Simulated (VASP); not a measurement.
# BaZnSbF (P4/nmm) in VASP: further runs

Aim: see how the results for BaZnSbF move with the level of theory and the settings. Levels: PBE, LDA. Tasks: single point, relaxation of cell and atoms.

Program: VASP 6.6.1. These are calculated values, not measurements. Logs are shortened: lines on timing, memory, paths and dates and some standing lists are left out, and cuts for length are marked.

### Step 1. The cell of the first run

Symmetry: P4/nmm, No. 129, tetragonal system. Conventional cell: a = 4.478 Å, b = 4.478 Å, c = 9.854 Å, α = 90.00°, β = 90.00°, γ = 90.00°. Within 3.5 Å of Ba (site symmetry 4mm) lie 4 F at 2.68 Å. Zn (site symmetry -4m2) has 4 Sb at 2.78 Å and 4 Zn at 3.17 Å within 3.7 Å. Sb (site symmetry 4mm) has 4 Zn at 2.78 Å and 4 Ba at 3.65 Å within 3.7 Å. Within 3.5 Å of F (site symmetry -4m2) lie 4 Ba at 2.68 Å and 4 F at 3.17 Å.

### Step 2. Single point, PBE

INCAR reads:

```
  PREC = Accurate
  ENCUT = 700
  EDIFF = 1E-6
  ISMEAR = 0
  SIGMA = 0.1
  LREAL = False
  LASPH = True
  NELM = 120
  ALGO = Normal
  ISIF = 2
  LWAVE = False
  LCHARG = False
  GGA = PE
  NBANDS = 54
  GGA_COMPAT = False
```

KPOINTS reads:

```
Automatic mesh
0
Gamma
  8 8 4
```

POSCAR reads:

```
BaZnSbF
1.0
    4.4782712166      0.0000000000      0.0000000000
    0.0000000000      4.4782712166      0.0000000000
    0.0000000000      0.0000000000      9.8542590174
Ba Zn Sb F
2 2 2 2
Direct
    0.0000000000      0.5000000000      0.3506884531
    0.5000000000      0.0000000000      0.6493115469
    0.5000000000      0.5000000000      0.0000000000
    0.0000000000      0.0000000000      0.0000000000
    0.5000000000      0.0000000000      0.1664147662
    0.0000000000      0.5000000000      0.8335852338
    0.5000000000      0.5000000000      0.5000000000
    0.0000000000      0.0000000000      0.5000000000
```

Potentials or basis: VASP PAW PBE potentials, release 64 (Ba_sv, Zn, Sb_d_GW, F).

The run is started by

```bash
$ cat potpaw_PBE.64/Ba_sv/POTCAR potpaw_PBE.64/Zn/POTCAR potpaw_PBE.64/Sb_d_GW/POTCAR potpaw_PBE.64/F/POTCAR > POTCAR
$ mpirun -np 1 vasp_std > vasp.out
```

OUTCAR:

```text
PREC = Accurate
   ENCUT = 700
   EDIFF = 1E-6
   ISMEAR = 0
   LREAL = False
   LASPH = True
   NELM = 120
   ISIF = 2
   GGA = PE

 ion  position               nearest neighbor table
   1  0.000  0.500  0.351-   7 2.68   8 2.68   8 2.68   7 2.68   5 3.65   5 3.65   5 3.65   5 3.65
                             2 4.32   2 4.32   2 4.32   2 4.32
   2  0.500  0.000  0.649-   7 2.68   8 2.68   7 2.68   8 2.68   6 3.65   6 3.65   6 3.65   6 3.65
                             1 4.32   1 4.32   1 4.32   1 4.32
   3  0.500  0.500  0.000-   5 2.78   6 2.78   5 2.78   6 2.78
   4  0.000  0.000  0.000-   5 2.78   6 2.78   6 2.78   5 2.78
   5  0.500  0.000  0.166-   3 2.78   4 2.78   3 2.78   4 2.78   1 3.65   1 3.65   1 3.65   1 3.65

   6  0.000  0.500  0.834-   3 2.78   4 2.78   4 2.78   3 2.78   2 3.65   2 3.65   2 3.65   2 3.65

   7  0.500  0.500  0.500-   1 2.68   2 2.68   2 2.68   1 2.68
   8  0.000  0.000  0.500-   1 2.68   2 2.68   1 2.68   2 2.68

  LATTYP: Found a simple tetragonal cell.
 ALAT       =     4.4782712166
 C/A-ratio  =     2.2004605217

  Lattice vectors:

 A1 = (   4.4782712166,   0.0000000000,   0.0000000000)
 A2 = (   0.0000000000,   4.4782712166,   0.0000000000)
 A3 = (   0.0000000000,   0.0000000000,   9.8542590174)

Analysis of symmetry for initial positions (statically):
=====================================================================
 Subroutine PRICEL returns:
 Original cell was already a primitive cell.

 Routine SETGRP: Setting up the symmetry group for a
 simple tetragonal supercell.

 Subroutine GETGRP returns: Found 16 space group operations
 (whereof  8 operations were pure point group operations)
 out of a pool of 16 trial point group operations.

The static configuration has the point symmetry D_2d.
 The point group associated with its full space group is D_4h.

Analysis of symmetry for dynamics (positions and initial velocities):
=====================================================================
 Subroutine PRICEL returns:
 Original cell was already a primitive cell.

 Routine SETGRP: Setting up the symmetry group for a
 simple tetragonal supercell.

 Subroutine GETGRP returns: Found 16 space group operations
 (whereof  8 operations were pure point group operations)
 out of a pool of 16 trial point group operations.

The dynamic configuration has the point symmetry D_2d.
 The point group associated with its full space group is D_4h.

 Subroutine INISYM returns: Found 16 space group operations
 (whereof  8 operations are pure point group operations),
 and found     1 'primitive' translations

----------------------------------------------------------------------------------------

                                     Primitive cell

  volume of cell :     197.6263

  direct lattice vectors                    reciprocal lattice vectors
     4.478271217  0.000000000  0.000000000     0.223300455  0.000000000  0.000000000
     0.000000000  4.478271217  0.000000000     0.000000000  0.223300455  0.000000000
     0.000000000  0.000000000  9.854259017     0.000000000  0.000000000  0.101478964

  length of vectors
     4.478271217  4.478271217  9.854259017     0.223300455  0.223300455  0.101478964

  position of ions in fractional coordinates (direct lattice)
     0.000000000  0.500000000  0.350688453
     0.500000000  0.000000000  0.649311547
     0.500000000  0.500000000  0.000000000
     0.000000000  0.000000000  0.000000000
     0.500000000  0.000000000  0.166414766
     0.000000000  0.500000000  0.833585234
     0.500000000  0.500000000  0.500000000
     0.000000000  0.000000000  0.500000000

  ion indices of the primitive-cell ions
   primitive index   ion index
                 1           1
                 2           2
                 3           3
                 4           4
                 5           5
                 6           6
                 7           7
                 8           8

----------------------------------------------------------------------------------------

 KPOINTS: Automatic mesh

Automatic generation of k-mesh.
 Grid dimensions read from file:
 generate k-points for:    8    8    4

 Generating k-lattice:

  Cartesian coordinates                     Fractional coordinates (reciprocal lattice)
     0.027912557  0.000000000  0.000000000     0.125000000  0.000000000  0.000000000
     0.000000000  0.027912557  0.000000000     0.000000000  0.125000000  0.000000000
     0.000000000  0.000000000  0.025369741     0.000000000  0.000000000  0.250000000

  Length of vectors
     0.027912557  0.027912557  0.025369741

  Shift w.r.t. Gamma in fractional coordinates (k-lattice)
     0.000000000  0.000000000  0.000000000

 Subroutine IBZKPT returns following result:
 ===========================================

 Found     45 irreducible k-points:

 Following reciprocal coordinates:
            Coordinates               Weight
  0.000000  0.000000  0.000000      1.000000
  0.125000  0.000000  0.000000      4.000000
  0.250000  0.000000  0.000000      4.000000
  0.375000  0.000000  0.000000      4.000000
  0.500000  0.000000  0.000000      2.000000
  0.125000  0.125000  0.000000      4.000000
[... 16 lines left out ...]
  0.375000  0.125000  0.250000     16.000000
  0.500000  0.125000  0.250000      8.000000
 [... further k-points ...]
   k-points           NKPTS =     45   k-points in BZ     NKDIM =     45   number of bands    NBANDS=     54
   number of dos      NEDOS =    301   number of ions     NIONS =      8
   total plane-waves  NPLWV = 144000
   dimension x,y,z NGX =    40 NGY =   40 NGZ =   90
   dimension x,y,z NGXF=    80 NGYF=   80 NGZF=  180
   ions per type =               2   2   2   2
   NGX,Y,Z   is equivalent  to a cutoff of  14.85, 14.85, 15.18 a.u.
   NGXF,Y,Z  is equivalent  to a cutoff of  29.70, 29.70, 30.37 a.u.
 SYSTEM =  unknown system
   PREC   = accura    normal or accurate (medium, high low for compatibility)
   ISTART =      0    job   : 0-new  1-cont  2-samecut
   ICHARG =      2    charge: 1-file 2-atom 10-const
   ISPIN  =      1    spin polarized calculation?
   LNONCOLLINEAR =      F non collinear calculations
   LSORBIT =      F    spin-orbit coupling
   LASPH  =      T    aspherical Exc in radial PAW
   ENCUT  =  700.0 eV  51.45 Ry    7.17 a.u.   9.66  9.66 21.26*2*pi/ulx,y,z
   NELM   =    120;   NELMIN=  2; NELMDL= -5     # of ELM steps
   EDIFF  = 0.1E-05   stopping-criterion for ELM
   LREAL  =      F    real-space projection
   EDIFFG = 0.1E-04   stopping-criterion for IOM
   NSW    =      0    number of steps for IOM
   IBRION =     -1    ionic relax: 0-MD 1-quasi-New 2-CG
   NFREE  =      0    steps in history (QN), initial steepest desc. (CG)
   ISIF   =      2    stress and relaxation
   ISYM   =      2    0-nonsym 1-usesym 2-fastsym
   POTIM  = 0.5000    time-step for ionic-motion
   TEBEG  =    0.0;   TEEND  =   0.0 temperature during run
   PSTRESS=    0.0 pullay stress
   NELECT =      88.0000    total number of electrons
   NUPDOWN=      -1.0000    fix difference up-down
   EMIN   =  10.00;   EMAX   =-10.00  energy-range for DOS
   EFERMI =   0.00;   METHOD = LEGACY
   ISMEAR =     0;   SIGMA  =   0.10  broadening in eV -4-tet -1-fermi 0-gaus
   EFERMI_NEDOS =   21; number of points for ismear=-14 and -15
   IALGO  =     38    algorithm
   IMIX   =      4    mixing-type and parameters
     AMIX     =   0.40;   BMIX     =  1.00
     AMIX_MAG =   1.60;   BMIX_MAG =  1.00
  volume/ion in A,a.u.               =      24.70       166.71
  Fermi-wavevector in a.u.,A,eV,Ry     =   1.250127  2.362397 21.263423  1.562818
  Thomas-Fermi vector in A             =   2.384136
   LORBIT       =      0    0 simple, 1 ext, 2 COOP (PROOUT), +10 PAW based schemes
   GGA     = PE    functional components
   LHFCALC =     F    Hartree Fock is set to
   AEXX    =    0.0000 exact exchange contribution
   IVDW    =     0    specifies the selected vdW correction
   LEPSILON=     F    determine dielectric tensor
   LRPA    =     F    only Hartree local field effects (RPA)
 non-spin polarized calculation
 Gauss-broadening in eV      SIGMA  =   0.10
  energy-cutoff  :      700.00
  volume of cell :      197.63
 maximum number of plane-waves:      8375
 NGX is ok and might be reduce to    40

 number of electron      88.0000017 magnetization

 Free energy of the ion-electron system (eV)
  ---------------------------------------------------
  ext. energy  EPLUGINS =         0.00000000
  ---------------------------------------------------
  free energy    TOTEN  =       -32.27699987 eV

  energy without entropy =      -32.27355150  energy(sigma->0) =      -32.27527569

 E-fermi :   3.3177     XC(G=0):  -9.4557

 val. band max:        3.2829903201   @ k =   0.0000   0.0000   0.0000
 cond. band min:       3.4668205943   @ k =   0.1250   0.0000   0.0000
 fundamental gap:      0.1838302742
 Fermi energy:         3.3176760572

 k-point     1 :       0.0000    0.0000    0.0000
  band No.  band energies     occupation
      1     -24.9649      2.00000
      2     -24.9639      2.00000
      3     -24.9589      2.00000
      4     -24.9580      2.00000
      5     -24.9564      2.00000
      6     -24.9564      2.00000
[... 46 lines left out ...]
     53       7.5259      0.00000
     54       7.8327      0.00000

 k-point     2 :       0.1250    0.0000    0.0000
  band No.  band energies     occupation
      1     -24.9645      2.00000
      2     -24.9636      2.00000
      3     -24.9590      2.00000
      4     -24.9582      2.00000
      5     -24.9570      2.00000
      6     -24.9563      2.00000
[... 46 lines left out ...]
     53       7.3797      0.00000
     54       7.6577      0.00000

 k-point     3 :       0.2500    0.0000    0.0000
  band No.  band energies     occupation
      1     -24.9636      2.00000
      2     -24.9629      2.00000
      3     -24.9592      2.00000
      4     -24.9586      2.00000
      5     -24.9586      2.00000
      6     -24.9586      2.00000
[... 46 lines left out ...]
     53       7.4317      0.00000
     54       7.5934      0.00000
[... 1084 lines left out ...]
 k-point    23 :       0.3750    0.1250    0.2500
  band No.  band energies     occupation
      1     -24.9624      2.00000
      2     -24.9621      2.00000
      3     -24.9618      2.00000
      4     -24.9612      2.00000
      5     -24.9584      2.00000
      6     -24.9579      2.00000
[... 46 lines left out ...]
     53       7.6642      0.00000
     54       7.9880      0.00000

 k-point    24 :       0.5000    0.1250    0.2500
  band No.  band energies     occupation
      1     -24.9623      2.00000
      2     -24.9623      2.00000
      3     -24.9617      2.00000
      4     -24.9617      2.00000
      5     -24.9583      2.00000
      6     -24.9583      2.00000
[... 46 lines left out ...]
     53       7.9427      0.00000
     54       8.1764      0.00000

 [... further k-points ...]
[... 5 lines left out ...]
  --------------------------------------------------------------------------------------
  -------------------------------------------------------------------------------------
  Total        0.6299848      0.6299848      0.6677018      0.0000000      0.0000000     -0.0000000
  in kB        5.1073531      5.1073531      5.4131287      0.0000000      0.0000000     -0.0000000
  external PRESSURE =       5.2092783 kB  Pullay stress =       0.0000000 kB

 VOLUME and BASIS-vectors are now :
 -----------------------------------------------------------------------------
  energy-cutoff  :      700.00
  volume of cell :      197.63
      direct lattice vectors                 reciprocal lattice vectors
     4.478271217  0.000000000  0.000000000     0.223300455  0.000000000  0.000000000
     0.000000000  4.478271217  0.000000000     0.000000000  0.223300455  0.000000000
     0.000000000  0.000000000  9.854259017     0.000000000  0.000000000  0.101478964

 POSITION                                       TOTAL-FORCE (eV/Angst)
 -----------------------------------------------------------------------------------
      0.00000      2.23914      3.45577        -0.000000     -0.000000     -0.120035
      2.23914      0.00000      6.39848         0.000000      0.000000      0.120035
      2.23914      2.23914      0.00000        -0.000000      0.000000     -0.000000
      0.00000      0.00000      0.00000         0.000000     -0.000000     -0.000000
      2.23914      0.00000      1.63989         0.000000     -0.000000     -0.021338
      0.00000      2.23914      8.21436        -0.000000     -0.000000      0.021338
      2.23914      2.23914      4.92713         0.000000      0.000000     -0.000000
      0.00000      0.00000      4.92713         0.000000     -0.000000     -0.000000
 -----------------------------------------------------------------------------------
    total drift:                               -0.000000      0.000000      0.000000

  FREE ENERGIE OF THE ION-ELECTRON SYSTEM (eV)
  ---------------------------------------------------
  free  energy   TOTEN  =       -32.2769998699 eV

  energy  without entropy=      -32.2735515030  energy(sigma->0) =      -32.27527569
```

Run time: 11 min. Hardware: 1 thread of Intel Xeon 6975P-C (Granite Rapids), shared host; peak memory 0.91 GiB.

What came out:

```
Free energy            : -32.2770 eV
Pressure               : 0.5 GPa
Largest force          : 0.120 eV/Å
Band gap on the k mesh : zero (bands 44 and 45 overlap by 0.01 eV)
```

Forces in eV/Å, atoms in the order of the input:
```
Ba   0.000  0.000 -0.120
Ba   0.000  0.000  0.120
Zn   0.000  0.000  0.000
Zn   0.000  0.000  0.000
Sb   0.000  0.000 -0.021
Sb   0.000  0.000  0.021
F    0.000  0.000  0.000
F    0.000  0.000  0.000
```

Levels at points of the mesh, in eV from the Fermi level:
```csv
k point,band 41,band 42,band 43,band 44,band 45,band 46,band 47,band 48
"(0.00, 0.00, 0.00)",-1.97,-0.81,-0.50,-0.03,-0.03,1.28,1.88,2.03
"(0.50, 0.00, 0.00)",-1.39,-1.39,-0.82,-0.82,1.42,1.42,2.31,2.31
"(0.50, 0.50, 0.00)",-2.54,-2.54,-2.43,-2.43,1.71,1.71,1.81,1.81
"(0.00, 0.00, 0.50)",-1.97,-1.14,-0.45,-0.05,-0.05,1.41,1.53,2.55
"(0.50, 0.00, 0.50)",-1.30,-1.30,-0.81,-0.81,1.46,1.46,2.35,2.35
"(0.50, 0.50, 0.50)",-2.55,-2.55,-2.43,-2.43,1.84,1.84,2.10,2.10
```

Caveat: semilocal functionals underestimate gaps, and a narrow one can read as zero; spin-orbit coupling is left out, which moves the levels of the heavy elements.

(Part 1 of 3 ends here.)

The gap in the log of VASP goes by the Fermi energy; the results here count the filled bands.